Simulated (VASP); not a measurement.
MgSe: single point with PBE

The system is MgSe.

```
CELL_PARAMETERS angstrom
0.00000 2.73628 2.73628
2.73628 0.00000 2.73628
2.73628 2.73628 0.00000
ATOMIC_POSITIONS crystal
Mg 0.00000 0.00000 0.00000
Se 0.50000 0.50000 0.50000
```

```
Program                : VASP 6.6.1
Task                   : single point
Functional             : PBE
Potentials or basis    : VASP PAW PBE potentials, release 64 (Mg, Se)
Cutoff                 : 600 eV
k mesh                 : 8 × 8 × 8
Occupations            : fermi-dirac, width 0.02 eV
Spin                   : no spin polarisation
Dipole correction      : no
Further INCAR settings : ALGO = Normal; EDIFF = 1e-06; NBANDS = 11
```

| Item | Value |
| --- | --- |
| Pressure | 1.1 GPa |
| Band gap on the k mesh | 1.78 eV (least direct gap 2.52 eV) |

Levels at points of the mesh, in eV from the valence-band top:
```tsv
k point	band 1	band 2	band 3	band 4	band 5	band 6	band 7	band 8	band 9
(0.00, 0.00, 0.00)	-12.88	0.00	0.00	0.00	2.52	7.42	7.42	7.42	9.95
(0.50, 0.00, 0.00)	-11.79	-4.89	-0.57	-0.57	3.81	6.08	6.08	8.54	11.36
(0.50, 0.50, 0.00)	-11.47	-4.20	-1.76	-1.76	1.78	3.99	11.63	12.07	12.07
```

Run time: 25 s on 1 thread of Intel Xeon 8259CL, on a shared host, peak memory 0.18 GiB.

A k mesh can miss the band edges. As with any semilocal functional, this PBE gap is likely too small.
